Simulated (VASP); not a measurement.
# Cs in VASP: further runs, part 2 of 2

VASP 6.6.1.

### Step 4. Single point, PBE (x and y stretched by -1 %, z held)

File INCAR:

```
ALGO = Normal ; EDIFF = 1E-6
ENCUT = 520 ; GGA = PE
ISIF = 2 ; ISMEAR = -1
LASPH = True ; LCHARG = True
LELF = True ; LREAL = False
LVHAR = True ; LWAVE = False
NBANDS = 10 ; NELM = 80
PREC = Accurate ; SIGMA = 0.05
```

File KPOINTS:

```
k-points
0
Gamma
  11 11 11
```

File POSCAR:

```
Cs
1.0
    4.9709918362      0.0000000000      0.0000000000
    0.0000000000      4.9709918362      0.0000000000
    0.0000000000      0.0000000000      5.0212038749
Cs
1
Direct
    0.0000000000      0.0000000000      0.0000000000
```

Potentials or basis: VASP PAW PBE potentials, release 64 (Cs_sv).

Launch:

```
cat potpaw_PBE.64/Cs_sv/POTCAR > POTCAR
mpirun -np 1 vasp_std > vasp.out
```

OUTCAR:

```text
EDIFF = 1E-6
   ENCUT = 520
   GGA = PE
   ISIF = 2
   ISMEAR = -1
   LASPH = True
   LREAL = False
   NELM = 80
   PREC = Accurate

 ion  position               nearest neighbor table
   1  0.000  0.000  0.000-

  LATTYP: Found a simple tetragonal cell.
 ALAT       =     4.9709918362
 C/A-ratio  =     1.0101010101

  Lattice vectors:

 A1 = (   4.9709918362,   0.0000000000,   0.0000000000)
 A2 = (   0.0000000000,   4.9709918362,   0.0000000000)
 A3 = (   0.0000000000,   0.0000000000,   5.0212038749)

[... 491 lines left out ...]
 [... further k-points ...]

------------------------ aborting loop because EDIFF is reached ----------------------------------------

  FORCE on cell =-STRESS in cart. coord.  units (eV):
  Direction    XX          YY          ZZ          XY          YZ          ZX
  --------------------------------------------------------------------------------------
  -------------------------------------------------------------------------------------
  Total        0.0532215      0.0532215      0.0141155      0.0000000     -0.0000000      0.0000000
  in kB        0.6872321      0.6872321      0.1822690      0.0000000     -0.0000000      0.0000000
  external PRESSURE =       0.5189110 kB  Pullay stress =       0.0000000 kB

 VOLUME and BASIS-vectors are now :
 -----------------------------------------------------------------------------
  energy-cutoff  :      520.00
  volume of cell :      124.08
      direct lattice vectors                 reciprocal lattice vectors
     4.970991836  0.000000000  0.000000000     0.201167098  0.000000000  0.000000000
     0.000000000  4.970991836  0.000000000     0.000000000  0.201167098  0.000000000
     0.000000000  0.000000000  5.021203875     0.000000000  0.000000000  0.199155427

 POSITION                                       TOTAL-FORCE (eV/Angst)
 -----------------------------------------------------------------------------------
      0.00000      0.00000      0.00000         0.000000      0.000000      0.000000
 -----------------------------------------------------------------------------------
    total drift:                               -0.000000     -0.000000     -0.000000

  FREE ENERGIE OF THE ION-ELECTRON SYSTEM (eV)
  ---------------------------------------------------
  free  energy   TOTEN  =        -0.7620011028 eV

  energy  without entropy=       -0.7525224249  energy(sigma->0) =       -0.75726176
```

stdout:

```text
POSCAR found type information on POSCAR Cs
 POSCAR found :  1 types and       1 ions
 scaLAPACK will be used
 LDA part: xc-table for (Slater+PW92), standard interpolation
 POSCAR, INCAR and KPOINTS ok, starting setup
 FFT: planning ... GRIDC
 FFT: planning ... GRID_SOFT
 FFT: planning ... GRID
 WAVECAR not read
 entering main loop
```

Run time: 2.1 min. Hardware: 1 thread of Intel Xeon 8259CL, shared host; peak memory 0.33 GiB.

What came out:

| Property | Result |
| --- | --- |
| Free energy | -0.7620 eV |
| Pressure | 0.1 GPa |
| Band gap on the k mesh | zero (an odd number of electrons rules out a gap without spin polarisation) |

Caveat: the cell differs from its parent crystal (x and y stretched by -1 %, z held); spin-orbit coupling is left out, which moves the levels of the heavy elements.

### Step 5. Single point, PBE

This run uses another cell than the first one, of 124.08 Å³/atom.

File INCAR:

```
PREC = Accurate ; ENCUT = 520
EDIFF = 1E-7 ; ISMEAR = 0
SIGMA = 0.001 ; LREAL = F
LASPH = T ; NELM = 80
ALGO = Normal ; ISIF = 2
LWAVE = F ; LCHARG = F
GGA = PE ; NBANDS = 10
```

File KPOINTS:

```
Automatic mesh
0
Gamma
  11 11 11
```

POSCAR is that of step 4.

Launch:

```
cat potpaw_PBE.64/Cs_sv/POTCAR > POTCAR
mpirun -np 1 vasp_std > vasp.out
```

It took 2.4 min on 1 thread of Intel Xeon 8259CL, shared host; peak memory 0.33 GiB.

The run converged. Its results:

```yaml
Free_energy: -0.7564 eV
Pressure: 0.1 GPa
Band_gap_on_the_k_mesh: zero (an odd number of electrons rules out a gap without spin polarisation)
```

Levels at points of the mesh, in eV from the Fermi level:
| k point | band 1 | band 2 | band 3 | band 4 | band 5 | band 6 | band 7 | band 8 | band 9 | band 10 |
| --- | --- | --- | --- | --- | --- | --- | --- | --- | --- | --- |
| (0.00, 0.00, 0.00) | -24.08 | -10.81 | -10.80 | -10.80 | -1.63 | 1.31 | 1.32 | 4.23 | 4.23 | 4.26 |

Caveat: spin-orbit coupling is left out, which moves the levels of the heavy elements.

### Step 6. Overview

| task | cell | cutoff (eV) | smearing | gap on the mesh (eV) | pressure (GPa) |
| --- | --- | --- | --- | --- | --- |
| relaxation of cell and atoms | relaxed from a = 3.220 Å, 1 atom | 600 | fermi-dirac 0.05 eV | none | 0.0 |
| single point | a = 5.021 Å, 1 atom | 520 | fermi-dirac 0.05 eV | none | 0.0 |
| single point | a = 4.971, b = 4.971, c = 5.021 Å, 1 atom | 520 | fermi-dirac 0.05 eV | none | 0.1 |
| single point | a = 4.971, b = 4.971, c = 5.021 Å, 1 atom | 520 | gaussian 0.001 eV | none | 0.1 |

Alike in all rows: level PBE; potentials or basis VASP PAW PBE potentials, release 64 (Cs_sv); no spin polarisation; k mesh 11 × 11 × 11.

Caveats: spin-orbit coupling is left out, which moves the levels of the heavy elements; the volume moved by over 15 % at a fixed basis, so the end points are rough (at least some runs).

Absolute energies hang on the potentials; compare differences alone.
